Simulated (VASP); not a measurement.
# As3Pt (P6/mmm) in VASP: single point with PBE

Aim: the single point of As3Pt with PBE.

Program: VASP 6.6.1. These are calculated values, not measurements. Logs are shortened: lines on timing, memory, paths and dates and some standing lists are left out, and cuts for length are marked.

### Step 1. The cell of the first run

It takes space group P6/mmm (No. 191, hexagonal). The conventional cell has a = 4.463 Å, b = 4.463 Å, c = 4.710 Å, α = 90.00°, β = 90.00°, γ = 120.00°. Within 3.1 Å of As (site symmetry 6/mmm) lie 2 Pt at 2.35 Å. Within 3.5 Å of As (site symmetry -6m2) lie 9 As at 2.58 to 3.49 Å and 3 Pt at 2.58 Å. Within 3.1 Å of Pt (site symmetry 6/mmm) lie 8 As at 2.35 to 2.58 Å.

### Step 2. Single point, PBE

Input file INCAR:

```
  ALGO = Normal
  EDIFF = 1E-6
  ENCUT = 500
  GGA = PE
  GGA_COMPAT = False
  ISIF = 2
  ISMEAR = 0
  LASPH = True
  LCHARG = True
  LELF = True
  LREAL = False
  LVHAR = True
  LWAVE = False
  NBANDS = 20
  NELM = 120
  PREC = Accurate
  SIGMA = 0.1
```

Input file KPOINTS:

```
k-points
0
Gamma
  6 6 4
```

Input file POSCAR:

```
As3Pt
1.0
    4.4626079266      0.0000000000      0.0000000000
   -2.2313039633      3.8647318316      0.0000000000
    0.0000000000      0.0000000000      4.7098195769
As Pt
3 1
Direct
    0.0000000000      0.0000000000      0.5000000000
    0.3333333333      0.6666666667      0.0000000000
    0.6666666667      0.3333333333      0.0000000000
    0.0000000000      0.0000000000      0.0000000000
```

Potentials or basis: VASP PAW PBE potentials, release 64 (As, Pt).

Command:

```bash
> cat potpaw_PBE.64/As/POTCAR potpaw_PBE.64/Pt/POTCAR > POTCAR
> mpirun -np 1 vasp_std > vasp.out
```

OUTCAR:

```text
EDIFF = 1E-6
   ENCUT = 500
   GGA = PE
   ISIF = 2
   ISMEAR = 0
   LASPH = True
   LREAL = False
   NELM = 120
   PREC = Accurate

 ion  position               nearest neighbor table
   1  0.000  0.000  0.500-   4 2.35   4 2.35
   2  0.333  0.667  0.000-   4 2.58   3 2.58   3 2.58   4 2.58   4 2.58   3 2.58
   3  0.667  0.333  0.000-   2 2.58   4 2.58   2 2.58   4 2.58   4 2.58   2 2.58
   4  0.000  0.000  0.000-   1 2.35   1 2.35   3 2.58   2 2.58   3 2.58   2 2.58   3 2.58   2 2.58

  LATTYP: Found a hexagonal cell.
 ALAT       =     4.4626079266
 C/A-ratio  =     1.0553962289

  Lattice vectors:

 A1 = (   4.4626079266,   0.0000000000,   0.0000000000)
 A2 = (  -2.2313039633,   3.8647318316,   0.0000000000)
 A3 = (   0.0000000000,   0.0000000000,   4.7098195769)

Analysis of symmetry for initial positions (statically):
=====================================================================
 Subroutine PRICEL returns:
 Original cell was already a primitive cell.

 Routine SETGRP: Setting up the symmetry group for a
 hexagonal supercell.

 Subroutine GETGRP returns: Found 24 space group operations
 (whereof 24 operations were pure point group operations)
 out of a pool of 24 trial point group operations.

The static configuration has the point symmetry D_6h.

Analysis of symmetry for dynamics (positions and initial velocities):
=====================================================================
 Subroutine PRICEL returns:
 Original cell was already a primitive cell.

 Routine SETGRP: Setting up the symmetry group for a
 hexagonal supercell.

 Subroutine GETGRP returns: Found 24 space group operations
 (whereof 24 operations were pure point group operations)
 out of a pool of 24 trial point group operations.

The dynamic configuration has the point symmetry D_6h.

 Subroutine INISYM returns: Found 24 space group operations
 (whereof 24 operations are pure point group operations),
 and found     1 'primitive' translations

----------------------------------------------------------------------------------------

                                     Primitive cell

  volume of cell :      81.2292

  direct lattice vectors                    reciprocal lattice vectors
     4.462607927  0.000000000  0.000000000     0.224084216  0.129375083  0.000000000
    -2.231303963  3.864731832  0.000000000     0.000000000  0.258750165  0.000000000
     0.000000000  0.000000000  4.709819577     0.000000000  0.000000000  0.212322358

  length of vectors
     4.462607927  4.462607927  4.709819577     0.258750165  0.258750165  0.212322358

  position of ions in fractional coordinates (direct lattice)
     0.000000000  0.000000000  0.500000000
     0.333333333  0.666666667  0.000000000
     0.666666667  0.333333333  0.000000000
     0.000000000  0.000000000  0.000000000

  ion indices of the primitive-cell ions
   primitive index   ion index
                 1           1
                 2           2
                 3           3
                 4           4

----------------------------------------------------------------------------------------

 KPOINTS: k-points

Automatic generation of k-mesh.
 Grid dimensions read from file:
 generate k-points for:    6    6    4

 Generating k-lattice:

  Cartesian coordinates                     Fractional coordinates (reciprocal lattice)
     0.037347369  0.021562514  0.000000000     0.166666667  0.000000000  0.000000000
     0.000000000  0.043125028  0.000000000     0.000000000  0.166666667  0.000000000
     0.000000000  0.000000000  0.053080590     0.000000000  0.000000000  0.250000000

  Length of vectors
     0.043125028  0.043125028  0.053080590

  Shift w.r.t. Gamma in fractional coordinates (k-lattice)
     0.000000000  0.000000000  0.000000000

 Subroutine IBZKPT returns following result:
 ===========================================

 Found     21 irreducible k-points:

 Following reciprocal coordinates:
            Coordinates               Weight
  0.000000  0.000000  0.000000      1.000000
  0.166667 -0.000000  0.000000      6.000000
  0.333333  0.000000  0.000000      6.000000
  0.500000  0.000000  0.000000      3.000000
  0.166667  0.166667  0.000000      6.000000
  0.333333  0.166667  0.000000     12.000000
[... 13 lines left out ...]
  0.333333  0.166667  0.500000     12.000000
  0.333333  0.333333  0.500000      2.000000
   k-points           NKPTS =     21   k-points in BZ     NKDIM =     21   number of bands    NBANDS=     20
   number of dos      NEDOS =    301   number of ions     NIONS =      4
   total plane-waves  NPLWV =  46656
   dimension x,y,z NGX =    36 NGY =   36 NGZ =   36
   dimension x,y,z NGXF=    72 NGYF=   72 NGZF=   72
   ions per type =               3   1
   NGX,Y,Z   is equivalent  to a cutoff of  13.41, 13.41, 12.71 a.u.
   NGXF,Y,Z  is equivalent  to a cutoff of  26.82, 26.82, 25.41 a.u.
 SYSTEM =  unknown system
   PREC   = accura    normal or accurate (medium, high low for compatibility)
   ISTART =      0    job   : 0-new  1-cont  2-samecut
   ICHARG =      2    charge: 1-file 2-atom 10-const
   ISPIN  =      1    spin polarized calculation?
   LNONCOLLINEAR =      F non collinear calculations
   LSORBIT =      F    spin-orbit coupling
   LASPH  =      T    aspherical Exc in radial PAW
   ENCUT  =  500.0 eV  36.75 Ry    6.06 a.u.   8.14  8.14  8.59*2*pi/ulx,y,z
   NELM   =    120;   NELMIN=  2; NELMDL= -5     # of ELM steps
   EDIFF  = 0.1E-05   stopping-criterion for ELM
   LREAL  =      F    real-space projection
   EDIFFG = 0.1E-04   stopping-criterion for IOM
   NSW    =      0    number of steps for IOM
   IBRION =     -1    ionic relax: 0-MD 1-quasi-New 2-CG
   NFREE  =      0    steps in history (QN), initial steepest desc. (CG)
   ISIF   =      2    stress and relaxation
   ISYM   =      2    0-nonsym 1-usesym 2-fastsym
   POTIM  = 0.5000    time-step for ionic-motion
   TEBEG  =    0.0;   TEEND  =   0.0 temperature during run
   PSTRESS=    0.0 pullay stress
   NELECT =      25.0000    total number of electrons
   NUPDOWN=      -1.0000    fix difference up-down
   EMIN   =  10.00;   EMAX   =-10.00  energy-range for DOS
   EFERMI =   0.00;   METHOD = LEGACY
   ISMEAR =     0;   SIGMA  =   0.10  broadening in eV -4-tet -1-fermi 0-gaus
   EFERMI_NEDOS =   21; number of points for ismear=-14 and -15
   IALGO  =     38    algorithm
   IMIX   =      4    mixing-type and parameters
     AMIX     =   0.40;   BMIX     =  1.00
     AMIX_MAG =   1.60;   BMIX_MAG =  1.00
  volume/ion in A,a.u.               =      20.31       137.04
  Fermi-wavevector in a.u.,A,eV,Ry     =   1.105310  2.088733 16.622372  1.221710
  Thomas-Fermi vector in A             =   2.241795
   LORBIT       =      0    0 simple, 1 ext, 2 COOP (PROOUT), +10 PAW based schemes
   GGA     = PE    functional components
   LHFCALC =     F    Hartree Fock is set to
   AEXX    =    0.0000 exact exchange contribution
   IVDW    =     0    specifies the selected vdW correction
   LEPSILON=     F    determine dielectric tensor
   LRPA    =     F    only Hartree local field effects (RPA)
 non-spin polarized calculation
 Gauss-broadening in eV      SIGMA  =   0.10
  energy-cutoff  :      500.00
  volume of cell :       81.23
 maximum number of plane-waves:      2082
 NGX is ok and might be reduce to    36

 number of electron      25.0000002 magnetization

 Free energy of the ion-electron system (eV)
  ---------------------------------------------------
  ext. energy  EPLUGINS =         0.00000000
  ---------------------------------------------------
  free energy    TOTEN  =       -16.82946304 eV

  energy without entropy =      -16.81155714  energy(sigma->0) =      -16.82051009

 E-fermi :   6.4008     XC(G=0): -10.4305

 val. band max:        6.3787630184   @ k =   0.1667  -0.0000   0.0000
 cond. band min:       6.4410197175   @ k =   0.5000   0.0000   0.0000
 fundamental gap:      0.0622566991
 Fermi energy:         6.4007914022

 k-point     1 :       0.0000    0.0000    0.0000
  band No.  band energies     occupation
      1      -8.9200      2.00000
      2      -5.2202      2.00000
      3      -1.3467      2.00000
      4      -1.3467      2.00000
      5      -1.3118      2.00000
      6       1.2228      2.00000
[... 12 lines left out ...]
     19      12.1590      0.00000
     20      13.8296      0.00000

 k-point     2 :       0.1667   -0.0000    0.0000
  band No.  band energies     occupation
      1      -8.6331      2.00000
      2      -5.2248      2.00000
      3      -3.2135      2.00000
      4      -1.1406      2.00000
      5       0.8934      2.00000
      6       0.9991      2.00000
[... 12 lines left out ...]
     19      13.0298      0.00000
     20      13.8680      0.00000

 k-point     3 :       0.3333    0.0000    0.0000
  band No.  band energies     occupation
      1      -7.8099      2.00000
      2      -5.4110      2.00000
      3      -4.6518      2.00000
      4      -0.5459      2.00000
      5       0.5176      2.00000
      6       0.8205      2.00000
[... 12 lines left out ...]
     19      12.9878      0.00000
     20      13.8923      0.00000

 k-point     4 :       0.5000    0.0000    0.0000
  band No.  band energies     occupation
      1      -6.7217      2.00000
      2      -6.4163      2.00000
      3      -4.9775      2.00000
      4      -0.0889      2.00000
      5       0.1284      2.00000
      6       0.7740      2.00000
[... 360 lines left out ...]
 k-point    20 :       0.3333    0.1667    0.5000
  band No.  band energies     occupation
      1      -6.8405      2.00000
      2      -5.4330      2.00000
      3      -4.4862      2.00000
      4      -1.6680      2.00000
      5      -0.5841      2.00000
      6      -0.0594      2.00000
[... 12 lines left out ...]
     19      13.6531      0.00000
     20      14.5418      0.00000

 k-point    21 :       0.3333    0.3333    0.5000
  band No.  band energies     occupation
      1      -6.0312      2.00000
      2      -6.0312      2.00000
      3      -4.4272      2.00000
      4      -2.5080      2.00000
      5      -0.6251      2.00000
      6       0.2269      2.00000
[... 12 lines left out ...]
     19      14.4937      0.00000
     20      14.4937      0.00000

------------------------ aborting loop because EDIFF is reached ----------------------------------------

  FORCE on cell =-STRESS in cart. coord.  units (eV):
  Direction    XX          YY          ZZ          XY          YZ          ZX
  --------------------------------------------------------------------------------------
  -------------------------------------------------------------------------------------
  Total       10.7244158     10.7244158      9.4365556      0.0000000      0.0000000      0.0000000
  in kB      211.5299458    211.5299458    186.1280039      0.0000000      0.0000000      0.0000000
  external PRESSURE =     203.0626319 kB  Pullay stress =       0.0000000 kB

 VOLUME and BASIS-vectors are now :
 -----------------------------------------------------------------------------
  energy-cutoff  :      500.00
  volume of cell :       81.23
      direct lattice vectors                 reciprocal lattice vectors
     4.462607927  0.000000000  0.000000000     0.224084216  0.129375083  0.000000000
    -2.231303963  3.864731832  0.000000000     0.000000000  0.258750165  0.000000000
     0.000000000  0.000000000  4.709819577     0.000000000  0.000000000  0.212322358

 POSITION                                       TOTAL-FORCE (eV/Angst)
 -----------------------------------------------------------------------------------
      0.00000      0.00000      2.35491         0.000000      0.000000     -0.000000
     -0.00000      2.57649      0.00000         0.000000     -0.000000     -0.000000
      2.23130      1.28824      0.00000        -0.000000      0.000000      0.000000
      0.00000      0.00000      0.00000         0.000000      0.000000     -0.000000
 -----------------------------------------------------------------------------------
    total drift:                                0.000000     -0.000000      0.000000

  FREE ENERGIE OF THE ION-ELECTRON SYSTEM (eV)
  ---------------------------------------------------
  free  energy   TOTEN  =       -16.8294630442 eV

  energy  without entropy=      -16.8115571404  energy(sigma->0) =      -16.82051009
```

Run time: 24 s. Hardware: 1 thread of Intel Xeon (Emerald Rapids), shared host; peak memory 0.22 GiB.

Results:

* Free energy: -16.8295 eV
* Pressure: 20.3 GPa
* Band gap on the k mesh: zero (an odd number of electrons rules out a gap without spin polarisation)

Stress tensor (GPa, compression positive):
```
21.15  0.00  0.00
 0.00 21.15  0.00
 0.00  0.00 18.61
```

Caveat: the cell stands under pressure; spin-orbit coupling is left out, which moves the levels of the heavy elements; an odd number of electrons without spin polarisation forces a metal; a magnetic or distorted state may lie lower.

The gap in the log of VASP goes by the Fermi energy; the results here count the filled bands.